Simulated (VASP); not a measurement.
# ZrTi2B3 (P-3m1) in VASP: further runs

Runs on ZrTi2B3. Level: PBE. Tasks: single point.

All numbers are computed with VASP 6.6.1; they aren't measurements. Logs are shortened: lines on timing, memory, paths and dates and some standing lists are left out, and cuts for length are marked.

## (1) The cell of the first run

Symmetry: P-3m1, No. 164, trigonal system. The conventional cell has a = 3.352 Å, b = 3.352 Å, c = 7.785 Å, α = 90.00°, β = 90.00°, γ = 120.00°. Zr (site symmetry -3m) has 6 B at 2.42 Å and 6 Ti at 3.30 Å and 6 Zr at 3.35 Å within 3.4 Å. Ti (site symmetry 3m) has 6 B at 2.28 to 2.29 Å within 3.0 Å. B (site symmetry 3m) has 3 Ti at 2.28 Å and 3 Zr at 2.42 Å and 3 B at 3.11 Å within 3.2 Å. Within 3.2 Å of B (site symmetry -3m) lie 6 Ti at 2.29 Å and 6 B at 3.11 Å.

## (2) Single point, PBE

Contents of INCAR:

```
SYSTEM = ZrTi2B3
PREC = Accurate
ENCUT = 500
EDIFF = 1E-6
ISMEAR = 0
SIGMA = 0.2
LREAL = .FALSE.
LASPH = .TRUE.
NELM = 120
ALGO = Normal
ISIF = 2
LWAVE = .FALSE.
LCHARG = .FALSE.
GGA = PE
NBANDS = 32
GGA_COMPAT = .FALSE.
```

Contents of KPOINTS:

```
Automatic mesh
0
G
  6 6 2
  0 0 0
```

Contents of POSCAR:

```
ZrTi2B3
1.0
    3.3520013373      0.0000000000      0.0000000000
   -1.6760006686      2.9029183116      0.0000000000
    0.0000000000      0.0000000000      7.7847298137
Zr Ti B
1 2 3
Direct
    0.0000000000      0.0000000000      0.0000000000
    0.6666666667      0.3333333333      0.6572260331
    0.3333333333      0.6666666667      0.3427739669
    0.3333333333      0.6666666667      0.8132301678
    0.6666666667      0.3333333333      0.1867698322
    0.0000000000      0.0000000000      0.5000000000
```

Potentials or basis: VASP PAW PBE potentials, release 64 (Zr_sv, Ti_sv, B).

Started as:

```console
$ cat potpaw_PBE.64/Zr_sv/POTCAR potpaw_PBE.64/Ti_sv/POTCAR potpaw_PBE.64/B/POTCAR > POTCAR
$ mpirun -np 1 vasp_std > vasp.out
```

OUTCAR:

```text
SYSTEM = ZrTi2B3
   PREC = Accurate
   ENCUT = 500
   EDIFF = 1E-6
   ISMEAR = 0
   LREAL = .FALSE.
   LASPH = .TRUE.
   NELM = 120
   ISIF = 2
   GGA = PE

 ion  position               nearest neighbor table
   1  0.000  0.000  0.000-   4 2.42   5 2.42   4 2.42   5 2.42   5 2.42   4 2.42   2 3.30   3 3.30
                             3 3.30   2 3.30   3 3.30   2 3.30
   2  0.667  0.333  0.657-   4 2.28   4 2.28   4 2.28   6 2.29   6 2.29   6 2.29   1 3.30   1 3.30
                             1 3.30
   3  0.333  0.667  0.343-   5 2.28   5 2.28   5 2.28   6 2.29   6 2.29   6 2.29   1 3.30   1 3.30
                             1 3.30
   4  0.333  0.667  0.813-   2 2.28   2 2.28   2 2.28   1 2.42   1 2.42   1 2.42
   5  0.667  0.333  0.187-   3 2.28   3 2.28   3 2.28   1 2.42   1 2.42   1 2.42
   6  0.000  0.000  0.500-   2 2.29   3 2.29   3 2.29   2 2.29   2 2.29   3 2.29

  LATTYP: Found a hexagonal cell.
 ALAT       =     3.3520013373
 C/A-ratio  =     2.3224125024

  Lattice vectors:

 A1 = (   3.3520013373,   0.0000000000,   0.0000000000)
 A2 = (  -1.6760006686,   2.9029183116,   0.0000000000)
 A3 = (   0.0000000000,   0.0000000000,   7.7847298137)

Analysis of symmetry for initial positions (statically):
=====================================================================
 Subroutine PRICEL returns:
 Original cell was already a primitive cell.

 Routine SETGRP: Setting up the symmetry group for a
 hexagonal supercell.

 Subroutine GETGRP returns: Found 12 space group operations
 (whereof 12 operations were pure point group operations)
 out of a pool of 24 trial point group operations.

The static configuration has the point symmetry D_3d.

Analysis of symmetry for dynamics (positions and initial velocities):
=====================================================================
 Subroutine PRICEL returns:
 Original cell was already a primitive cell.

 Routine SETGRP: Setting up the symmetry group for a
 hexagonal supercell.

 Subroutine GETGRP returns: Found 12 space group operations
 (whereof 12 operations were pure point group operations)
 out of a pool of 24 trial point group operations.

The dynamic configuration has the point symmetry D_3d.

 Subroutine INISYM returns: Found 12 space group operations
 (whereof 12 operations are pure point group operations),
 and found     1 'primitive' translations

----------------------------------------------------------------------------------------

                                     Primitive cell

  volume of cell :      75.7500

  direct lattice vectors                    reciprocal lattice vectors
     3.352001337  0.000000000  0.000000000     0.298329237  0.172240465  0.000000000
    -1.676000669  2.902918312  0.000000000     0.000000000  0.344480930  0.000000000
     0.000000000  0.000000000  7.784729814     0.000000000  0.000000000  0.128456610

  length of vectors
     3.352001337  3.352001337  7.784729814     0.344480930  0.344480930  0.128456610

  position of ions in fractional coordinates (direct lattice)
     0.000000000  0.000000000  0.000000000
     0.666666667  0.333333333  0.657226033
     0.333333333  0.666666667  0.342773967
     0.333333333  0.666666667  0.813230168
     0.666666667  0.333333333  0.186769832
     0.000000000  0.000000000  0.500000000

  ion indices of the primitive-cell ions
   primitive index   ion index
                 1           1
                 2           2
                 3           3
                 4           4
                 5           5
                 6           6

----------------------------------------------------------------------------------------

 KPOINTS: Automatic mesh

Automatic generation of k-mesh.
 Grid dimensions read from file:
 generate k-points for:    6    6    2

 Generating k-lattice:

  Cartesian coordinates                     Fractional coordinates (reciprocal lattice)
     0.049721539  0.028706744  0.000000000     0.166666667 -0.000000000  0.000000000
     0.000000000  0.057413488  0.000000000     0.000000000  0.166666667  0.000000000
     0.000000000  0.000000000  0.064228305     0.000000000  0.000000000  0.500000000

  Length of vectors
     0.057413488  0.057413488  0.064228305

  Shift w.r.t. Gamma in fractional coordinates (k-lattice)
     0.000000000  0.000000000  0.000000000

 Subroutine IBZKPT returns following result:
 ===========================================

 Found     14 irreducible k-points:

 Following reciprocal coordinates:
            Coordinates               Weight
  0.000000  0.000000  0.000000      1.000000
  0.166667  0.000000  0.000000      6.000000
  0.333333  0.000000  0.000000      6.000000
  0.500000  0.000000  0.000000      3.000000
  0.166667  0.166667  0.000000      6.000000
  0.333333  0.166667  0.000000     12.000000
  0.333333  0.333333  0.000000      2.000000
  0.000000  0.000000  0.500000      1.000000
  0.166667  0.000000  0.500000      6.000000
  0.333333  0.000000  0.500000      6.000000
  0.500000  0.000000  0.500000      3.000000
  0.166667  0.166667  0.500000      6.000000
  0.333333  0.166667  0.500000     12.000000
  0.333333  0.333333  0.500000      2.000000
   k-points           NKPTS =     14   k-points in BZ     NKDIM =     14   number of bands    NBANDS=     32
   number of dos      NEDOS =    301   number of ions     NIONS =      6
   total plane-waves  NPLWV =  34560
   dimension x,y,z NGX =    24 NGY =   24 NGZ =   60
   dimension x,y,z NGXF=    48 NGYF=   48 NGZF=  120
   ions per type =               1   2   3
   NGX,Y,Z   is equivalent  to a cutoff of  11.90, 11.90, 12.81 a.u.
   NGXF,Y,Z  is equivalent  to a cutoff of  23.81, 23.81, 25.63 a.u.
 SYSTEM =  ZrTi2B3
   PREC   = accura    normal or accurate (medium, high low for compatibility)
   ISTART =      0    job   : 0-new  1-cont  2-samecut
   ICHARG =      2    charge: 1-file 2-atom 10-const
   ISPIN  =      1    spin polarized calculation?
   LNONCOLLINEAR =      F non collinear calculations
   LSORBIT =      F    spin-orbit coupling
   LASPH  =      T    aspherical Exc in radial PAW
   ENCUT  =  500.0 eV  36.75 Ry    6.06 a.u.   6.11  6.11 14.19*2*pi/ulx,y,z
   NELM   =    120;   NELMIN=  2; NELMDL= -5     # of ELM steps
   EDIFF  = 0.1E-05   stopping-criterion for ELM
   LREAL  =      F    real-space projection
   EDIFFG = 0.1E-04   stopping-criterion for IOM
   NSW    =      0    number of steps for IOM
   IBRION =     -1    ionic relax: 0-MD 1-quasi-New 2-CG
   NFREE  =      0    steps in history (QN), initial steepest desc. (CG)
   ISIF   =      2    stress and relaxation
   ISYM   =      2    0-nonsym 1-usesym 2-fastsym
   POTIM  = 0.5000    time-step for ionic-motion
   TEBEG  =    0.0;   TEEND  =   0.0 temperature during run
   PSTRESS=    0.0 pullay stress
   NELECT =      45.0000    total number of electrons
   NUPDOWN=      -1.0000    fix difference up-down
   EMIN   =  10.00;   EMAX   =-10.00  energy-range for DOS
   EFERMI =   0.00;   METHOD = LEGACY
   ISMEAR =     0;   SIGMA  =   0.20  broadening in eV -4-tet -1-fermi 0-gaus
   EFERMI_NEDOS =   21; number of points for ismear=-14 and -15
   IALGO  =     38    algorithm
   IMIX   =      4    mixing-type and parameters
     AMIX     =   0.40;   BMIX     =  1.00
     AMIX_MAG =   1.60;   BMIX_MAG =  1.00
  volume/ion in A,a.u.               =      12.62        85.20
  Fermi-wavevector in a.u.,A,eV,Ry     =   1.376210  2.600660 25.768821  1.893955
  Thomas-Fermi vector in A             =   2.501476
   LORBIT       =      0    0 simple, 1 ext, 2 COOP (PROOUT), +10 PAW based schemes
   GGA     = PE    functional components
   LHFCALC =     F    Hartree Fock is set to
   AEXX    =    0.0000 exact exchange contribution
   IVDW    =     0    specifies the selected vdW correction
   LEPSILON=     F    determine dielectric tensor
   LRPA    =     F    only Hartree local field effects (RPA)
 non-spin polarized calculation
 Gauss-broadening in eV      SIGMA  =   0.20
  energy-cutoff  :      500.00
  volume of cell :       75.75
 maximum number of plane-waves:      1944
   NGX = 13   NGY = 13   NGZ = 29

 number of electron      45.0000011 magnetization

 Free energy of the ion-electron system (eV)
  ---------------------------------------------------
  ext. energy  EPLUGINS =         0.00000000
  ---------------------------------------------------
  free energy    TOTEN  =       -46.30461042 eV

  energy without entropy =      -46.26425079  energy(sigma->0) =      -46.28443061

 E-fermi :   7.4128     XC(G=0): -11.7730

 val. band max:        7.4081467705   @ k =   0.1667   0.1667   0.0000
 cond. band min:       7.4882068603   @ k =   0.3333   0.3333   0.0000
 fundamental gap:      0.0800600898
 Fermi energy:         7.4128139856

 k-point     1 :       0.0000    0.0000    0.0000
  band No.  band energies     occupation
      1     -48.5402      2.00000
      2     -48.5128      2.00000
      3     -39.9966      2.00000
      4     -24.8876      2.00000
      5     -24.7327      2.00000
      6     -24.7327      2.00000
[... 24 lines left out ...]
     31      11.2685      0.00000
     32      11.2685      0.00000

 k-point     2 :       0.1667    0.0000    0.0000
  band No.  band energies     occupation
      1     -48.5348      2.00000
      2     -48.5106      2.00000
      3     -39.9818      2.00000
      4     -24.8774      2.00000
      5     -24.7840      2.00000
      6     -24.7461      2.00000
[... 24 lines left out ...]
     31      11.8287      0.00000
     32      12.1469      0.00000
[... 383 lines left out ...]
     31      11.9257      0.00000
     32      12.3936      0.00000

 k-point    14 :       0.3333    0.3333    0.5000
  band No.  band energies     occupation
      1     -48.5093      2.00000
      2     -48.5093      2.00000
      3     -39.9295      2.00000
      4     -24.8624      2.00000
      5     -24.8624      2.00000
      6     -24.8601      2.00000
[... 24 lines left out ...]
     31      12.0054      0.00000
     32      12.4545      0.00000

------------------------ aborting loop because EDIFF is reached ----------------------------------------

  FORCE on cell =-STRESS in cart. coord.  units (eV):
  Direction    XX          YY          ZZ          XY          YZ          ZX
  --------------------------------------------------------------------------------------
  -------------------------------------------------------------------------------------
  Total        0.2014061      0.2014061      0.0943952      0.0000000      0.0000000     -0.0000000
  in kB        4.2599128      4.2599128      1.9965392      0.0000000      0.0000000     -0.0000000
  external PRESSURE =       3.5054549 kB  Pullay stress =       0.0000000 kB

 VOLUME and BASIS-vectors are now :
 -----------------------------------------------------------------------------
  energy-cutoff  :      500.00
  volume of cell :       75.75
      direct lattice vectors                 reciprocal lattice vectors
     3.352001337  0.000000000  0.000000000     0.298329237  0.172240465  0.000000000
    -1.676000669  2.902918312  0.000000000     0.000000000  0.344480930  0.000000000
     0.000000000  0.000000000  7.784729814     0.000000000  0.000000000  0.128456610

 POSITION                                       TOTAL-FORCE (eV/Angst)
 -----------------------------------------------------------------------------------
      0.00000      0.00000      0.00000        -0.000000      0.000000      0.000000
      1.67600      0.96764      5.11633        -0.000000      0.000000     -0.016847
     -0.00000      1.93528      2.66840         0.000000     -0.000000      0.016847
     -0.00000      1.93528      6.33078        -0.000000      0.000000     -0.003782
      1.67600      0.96764      1.45395         0.000000     -0.000000      0.003782
      0.00000      0.00000      3.89236        -0.000000      0.000000      0.000000
 -----------------------------------------------------------------------------------
    total drift:                               -0.000000      0.000000      0.000000

  FREE ENERGIE OF THE ION-ELECTRON SYSTEM (eV)
  ---------------------------------------------------
  free  energy   TOTEN  =       -46.3046104215 eV

  energy  without entropy=      -46.2642507916  energy(sigma->0) =      -46.28443061
```

Wall time 90 s (1 thread of Intel Xeon 8481C, shared host); peak memory 0.19 GiB.

What came out:

```
Free energy            : -46.3046 eV
Pressure               : 0.4 GPa
Largest force          : 0.017 eV/Å
Band gap on the k mesh : zero (an odd number of electrons rules out a gap without spin polarisation)
```

Forces on the atoms (eV/Å):
```
Zr   0.000  0.000  0.000
Ti   0.000  0.000 -0.017
Ti   0.000  0.000  0.017
B    0.000  0.000 -0.004
B    0.000  0.000  0.004
B    0.000  0.000  0.000
```

Stress tensor (GPa, compression positive):
```
0.43 0.00 0.00
0.00 0.43 0.00
0.00 0.00 0.20
```

Caveat: the k points lie up to 0.40 Å⁻¹ apart, too coarse for converged energies and pressures of a metal; an odd number of electrons without spin polarisation forces a metal; a magnetic or distorted state may lie lower.

## (3) Single point, PBE

Contents of INCAR:

```
SYSTEM = ZrTi2B3
  PREC = Accurate
  ENCUT = 500
  EDIFF = 1E-6
  ISMEAR = 0
  SIGMA = 0.2
  LREAL = .FALSE.
  LASPH = .TRUE.
  NELM = 120
  ALGO = Normal
  ISIF = 2
  LWAVE = .FALSE.
  LCHARG = .TRUE.
  GGA = PE
  LELF = .TRUE.
  LVHAR = .TRUE.
  NBANDS = 32
  GGA_COMPAT = .FALSE.
```

Contents of KPOINTS:

```
regular mesh
0
G
  6 6 2
  0 0 0
```

Contents of POSCAR:

```
ZrTi2B3
1.0
    3.3539951807      0.0000000000      0.0000000000
   -1.6769975904      2.9046450307      0.0000000000
    0.0000000000      0.0000000000      7.7774838356
Zr Ti B
1 2 3
Direct
    0.0000000000      0.0000000000      0.0000000000
    0.3333333333      0.6666666667      0.6568293614
    0.6666666667      0.3333333333      0.3431706386
    0.3333333333      0.6666666667      0.1868919952
    0.6666666667      0.3333333333      0.8131080048
    0.0000000000      0.0000000000      0.5000000000
```

Potentials or basis: VASP PAW PBE potentials, release 64 (Zr_sv, Ti_sv, B).

Started as:

```console
$ cat potpaw_PBE.64/Zr_sv/POTCAR potpaw_PBE.64/Ti_sv/POTCAR potpaw_PBE.64/B/POTCAR > POTCAR
$ mpirun -np 1 vasp_std > vasp.out
```

Wall time 32 s (1 thread of Intel Xeon 8481C, shared host); peak memory 0.19 GiB.

The run converged. Its results:

```
Free energy            : -46.3047 eV
Pressure               : 0.3 GPa
Largest force          : 0.028 eV/Å
Band gap on the k mesh : zero (an odd number of electrons rules out a gap without spin polarisation)
```

Forces in eV/Å, atoms in the order of the input:
```
Zr   0.000  0.000  0.000
Ti   0.000  0.000  0.028
Ti   0.000  0.000 -0.028
B    0.000  0.000  0.007
B    0.000  0.000 -0.007
B    0.000  0.000  0.000
```

Levels at points of the mesh, in eV from the Fermi level:
```csv
k point,band 20,band 21,band 22,band 23,band 24,band 25,band 26,band 27
"(0.00, 0.00, 0.00)",-0.73,-0.73,1.20,1.20,1.75,2.43,2.43,2.76
"(0.50, 0.00, 0.00)",-0.82,-0.80,-0.77,-0.60,1.66,2.29,2.98,3.09
"(0.00, 0.00, 0.50)",0.41,0.49,0.62,0.75,0.75,1.58,1.58,2.20
"(0.50, 0.00, 0.50)",-1.24,-0.93,-0.70,0.33,0.48,2.26,2.64,2.97
```

Caveat: the k points lie up to 0.40 Å⁻¹ apart, too coarse for converged energies and pressures of a metal; an odd number of electrons without spin polarisation forces a metal; a magnetic or distorted state may lie lower.

The gap in the log of VASP goes by the Fermi energy; the results here count the filled bands.